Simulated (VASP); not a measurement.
# Sn3PbS4 (P1) in VASP: further runs, part 2 of 2

VASP 6.6.1. The steps go on from the part before.

## (3) Single point, PBE

Contents of INCAR:

```
PREC = Accurate
ENCUT = 520
EDIFF = 1E-6
ISMEAR = 0
SIGMA = 0.1
LREAL = False
LASPH = True
NELM = 100
ALGO = Normal
ISIF = 2
LWAVE = False
LCHARG = True
GGA = PE
LELF = True
LVHAR = True
NBANDS = 50
```

Contents of KPOINTS:

```
Automatic mesh
0
Gamma
  4 4 4
```

Contents of POSCAR:

```
Sn3PbS4
1.0
    5.9561952544      0.0000000000      0.0000000000
   -0.0802144970      5.9946375884      0.0000000000
   -1.2850234537     -1.2772155599      5.8998143558
Sn Pb S
3 1 4
Direct
    0.0316916443      0.5195203754      0.4897142986
    0.5212991597      0.0747618463      0.4988419928
    0.4285802057      0.4765021333      0.0084069308
    0.9388043405      0.9572042795      0.9853834508
    0.4648982637      0.9285387001      0.0609165883
    0.9831124948      0.4666416361      0.0543149294
    0.5675246495      0.5063549116      0.4456633568
    0.0640892417      0.0704761177      0.4567584524
```

Potentials or basis: VASP PAW PBE potentials, release 64 (Sn_d, Pb_d, S).

Started as:

```bash
> cat potpaw_PBE.64/Sn_d/POTCAR potpaw_PBE.64/Pb_d/POTCAR potpaw_PBE.64/S/POTCAR > POTCAR
> mpirun -np 1 vasp_std > vasp.out
```

OUTCAR:

```text
PREC = Accurate
   ENCUT = 520
   EDIFF = 1E-6
   ISMEAR = 0
   LREAL = False
   LASPH = True
   NELM = 100
   ISIF = 2
   GGA = PE

 ion  position               nearest neighbor table
   1  0.032  0.520  0.490-   6 2.59   8 2.67   7 2.72   7 3.26   3 3.62   4 3.74
   2  0.521  0.075  0.499-   5 2.61   8 2.68   7 2.69   4 3.67   3 3.70
   3  0.429  0.477  0.008-   7 2.62   5 2.66   6 2.73   6 3.26   1 3.62   2 3.70
   4  0.939  0.957  0.985-   8 2.79   5 2.96   6 3.00   6 3.06   5 3.08   2 3.67   1 3.74
   5  0.465  0.929  0.061-   2 2.61   3 2.66   4 2.96   4 3.08
   6  0.983  0.467  0.054-   1 2.59   3 2.73   4 3.00   4 3.06   3 3.26
   7  0.568  0.506  0.446-   3 2.62   2 2.69   1 2.72   1 3.26
   8  0.064  0.070  0.457-   1 2.67   2 2.68   4 2.79

  LATTYP: Found a triclinic cell.
 ALAT       =     5.9561952544
 B/A-ratio  =     1.4283088570
 C/A-ratio  =     1.0361883232
 COS(alpha) =     0.0019138018
 COS(beta)  =     0.2082108869
 COS(gamma) =     0.7095576006

  Lattice vectors:

 A1 = (   5.9561952544,   0.0000000000,   0.0000000000)
 A2 = (   6.0364097514,  -5.9946375884,   0.0000000000)
 A3 = (   1.2850234537,   1.2772155599,  -5.8998143558)

Analysis of symmetry for initial positions (statically):
=====================================================================
 Subroutine PRICEL returns:
 Original cell was already a primitive cell.

 Routine SETGRP: Setting up the symmetry group for a
 triclinic supercell.

 Subroutine GETGRP returns: Found  1 space group operations
 (whereof  1 operations were pure point group operations)
 out of a pool of  2 trial point group operations.

The static configuration has the point symmetry C_1 .

Analysis of symmetry for dynamics (positions and initial velocities):
=====================================================================
 Subroutine PRICEL returns:
 Original cell was already a primitive cell.

 Routine SETGRP: Setting up the symmetry group for a
 triclinic supercell.

 Subroutine GETGRP returns: Found  1 space group operations
 (whereof  1 operations were pure point group operations)
 out of a pool of  2 trial point group operations.

The dynamic configuration has the point symmetry C_1 .

 Subroutine INISYM returns: Found  1 space group operations
 (whereof  1 operations are pure point group operations),
 and found     1 'primitive' translations

----------------------------------------------------------------------------------------

                                     Primitive cell

  volume of cell :     210.6542

  direct lattice vectors                    reciprocal lattice vectors
     5.956195254  0.000000000  0.000000000     0.167892414  0.002246575  0.037054564
    -0.080214497  5.994637588  0.000000000     0.000000000  0.166815756  0.036112946
    -1.285023454 -1.277215560  5.899814356     0.000000000  0.000000000  0.169496859

  length of vectors
     5.956195254  5.995174241  6.171739973     0.171947523  0.170679938  0.169496859

  position of ions in fractional coordinates (direct lattice)
     0.031691644  0.519520375  0.489714299
     0.521299160  0.074761846  0.498841993
     0.428580206  0.476502133  0.008406931
     0.938804340  0.957204279  0.985383451
     0.464898264  0.928538700  0.060916588
[... 48 lines left out ...]
  0.500000  0.250000  0.000000      2.000000
[... 16 lines left out ...]
  0.000000 -0.250000  0.250000      2.000000
  0.250000 -0.250000  0.250000      2.000000
 [... further k-points ...]
   k-points           NKPTS =     36   k-points in BZ     NKDIM =     36   number of bands    NBANDS=     50
   number of dos      NEDOS =    301   number of ions     NIONS =      8
   total plane-waves  NPLWV = 110592
   dimension x,y,z NGX =    48 NGY =   48 NGZ =   48
   dimension x,y,z NGXF=    96 NGYF=   96 NGZF=   96
   ions per type =               3   1   4
   NGX,Y,Z   is equivalent  to a cutoff of  13.40, 13.31, 12.93 a.u.
   NGXF,Y,Z  is equivalent  to a cutoff of  26.79, 26.62, 25.86 a.u.
 SYSTEM =  unknown system
   PREC   = accura    normal or accurate (medium, high low for compatibility)
   ISTART =      0    job   : 0-new  1-cont  2-samecut
   ICHARG =      2    charge: 1-file 2-atom 10-const
   ISPIN  =      1    spin polarized calculation?
   LNONCOLLINEAR =      F non collinear calculations
   LSORBIT =      F    spin-orbit coupling
   LASPH  =      T    aspherical Exc in radial PAW
   ENCUT  =  520.0 eV  38.22 Ry    6.18 a.u.  11.07 11.15 11.48*2*pi/ulx,y,z
   NELM   =    100;   NELMIN=  2; NELMDL= -5     # of ELM steps
   EDIFF  = 0.1E-05   stopping-criterion for ELM
   LREAL  =      F    real-space projection
   EDIFFG = 0.1E-04   stopping-criterion for IOM
   NSW    =      0    number of steps for IOM
   IBRION =     -1    ionic relax: 0-MD 1-quasi-New 2-CG
   NFREE  =      0    steps in history (QN), initial steepest desc. (CG)
   ISIF   =      2    stress and relaxation
   ISYM   =      2    0-nonsym 1-usesym 2-fastsym
   POTIM  = 0.5000    time-step for ionic-motion
   TEBEG  =    0.0;   TEEND  =   0.0 temperature during run
   PSTRESS=    0.0 pullay stress
   NELECT =      80.0000    total number of electrons
   NUPDOWN=      -1.0000    fix difference up-down
   EMIN   =  10.00;   EMAX   =-10.00  energy-range for DOS
   EFERMI =   0.00;   METHOD = LEGACY
   ISMEAR =     0;   SIGMA  =   0.10  broadening in eV -4-tet -1-fermi 0-gaus
   EFERMI_NEDOS =   21; number of points for ismear=-14 and -15
   IALGO  =     38    algorithm
   IMIX   =      4    mixing-type and parameters
     AMIX     =   0.40;   BMIX     =  1.00
     AMIX_MAG =   1.60;   BMIX_MAG =  1.00
  volume/ion in A,a.u.               =      26.33       177.70
  Fermi-wavevector in a.u.,A,eV,Ry     =   1.185536  2.240338 19.122930  1.405496
  Thomas-Fermi vector in A             =   2.321728
   LORBIT       =      0    0 simple, 1 ext, 2 COOP (PROOUT), +10 PAW based schemes
   GGA     = PE    functional components
   LHFCALC =     F    Hartree Fock is set to
   AEXX    =    0.0000 exact exchange contribution
   IVDW    =     0    specifies the selected vdW correction
   LEPSILON=     F    determine dielectric tensor
   LRPA    =     F    only Hartree local field effects (RPA)
 non-spin polarized calculation
 Gauss-broadening in eV      SIGMA  =   0.10
  energy-cutoff  :      520.00
  volume of cell :      210.65
 maximum number of plane-waves:      5698
 NGX is ok and might be reduce to    48

 number of electron      79.9999994 magnetization

 Free energy of the ion-electron system (eV)
  ---------------------------------------------------
  ext. energy  EPLUGINS =         0.00000000
  ---------------------------------------------------
  free energy    TOTEN  =       -35.30493852 eV

  energy without entropy =      -35.30493852  energy(sigma->0) =      -35.30493852

 E-fermi :   5.4360     XC(G=0):  -9.4707

 val. band max:        4.9857749273   @ k =   0.5000   0.5000   0.5000
 cond. band min:       6.0461200557   @ k =   0.0000   0.0000   0.5000
 fundamental gap:      1.0603451284
 Fermi energy:         5.4360058940

 k-point     1 :       0.0000    0.0000    0.0000
  band No.  band energies     occupation
      1     -15.9066      2.00000
      2     -15.8949      2.00000
      3     -15.8895      2.00000
      4     -15.8795      2.00000
      5     -15.8644      2.00000
      6     -15.8632      2.00000
[... 1261 lines left out ...]
     49       9.7891      0.00000
     50      10.1042      0.00000

 [... further k-points ...]

------------------------ aborting loop because EDIFF is reached ----------------------------------------

  FORCE on cell =-STRESS in cart. coord.  units (eV):
  Direction    XX          YY          ZZ          XY          YZ          ZX
  --------------------------------------------------------------------------------------
  -------------------------------------------------------------------------------------
  Total       -0.2663489     -0.1238169     -0.1488828      0.0334896     -0.0319339     -0.0410698
  in kB       -2.0257754     -0.9417171     -1.1323611      0.2547127     -0.2428804     -0.3123651
  external PRESSURE =      -1.3666179 kB  Pullay stress =       0.0000000 kB

 VOLUME and BASIS-vectors are now :
 -----------------------------------------------------------------------------
  energy-cutoff  :      520.00
  volume of cell :      210.65
      direct lattice vectors                 reciprocal lattice vectors
     5.956195254  0.000000000  0.000000000     0.167892414  0.002246575  0.037054564
    -0.080214497  5.994637588  0.000000000     0.000000000  0.166815756  0.036112946
    -1.285023454 -1.277215560  5.899814356     0.000000000  0.000000000  0.169496859

 POSITION                                       TOTAL-FORCE (eV/Angst)
 -----------------------------------------------------------------------------------
     -0.48221      2.48887      2.88922         0.008198     -0.003664     -0.010534
      2.45794     -0.18896      2.94308        -0.014065      0.006196     -0.021174
      2.50368      2.84572      0.04960        -0.001571      0.003006      0.013795
      4.24868      4.47955      5.81358        -0.000306     -0.006178      0.021579
      2.61626      5.48845      0.35940        -0.005647     -0.001036      0.013463
      5.74838      2.72798      0.32045         0.002683      0.005699     -0.013021
      2.76698      2.46621      2.62933        -0.001925     -0.003115      0.005529
     -0.21087     -0.16090      2.69479         0.012635     -0.000908     -0.009638
 -----------------------------------------------------------------------------------
    total drift:                                0.000063     -0.000548      0.000116

  FREE ENERGIE OF THE ION-ELECTRON SYSTEM (eV)
  ---------------------------------------------------
  free  energy   TOTEN  =       -35.3049385250 eV

  energy  without entropy=      -35.3049385250  energy(sigma->0) =      -35.30493852
```

Run time: 3 min. Hardware: 1 thread of AMD EPYC 9R45 (Zen 5), shared host; peak memory 0.49 GiB.

What came out:

- Free energy: -35.3049 eV
- Pressure: -0.1 GPa
- Largest force: 0.026 eV/Å
- Band gap on the k mesh: 1.06 eV (least direct gap 1.28 eV)

Forces in eV/Å, atoms in the order of the input:
```
Sn   0.008 -0.004 -0.011
Sn  -0.014  0.006 -0.021
Sn  -0.002  0.003  0.014
Pb   0.000 -0.006  0.022
S   -0.006 -0.001  0.013
S    0.003  0.006 -0.013
S   -0.002 -0.003  0.006
S    0.013 -0.001 -0.010
```

Caveat: spin-orbit coupling is left out, which moves the levels of the heavy elements.
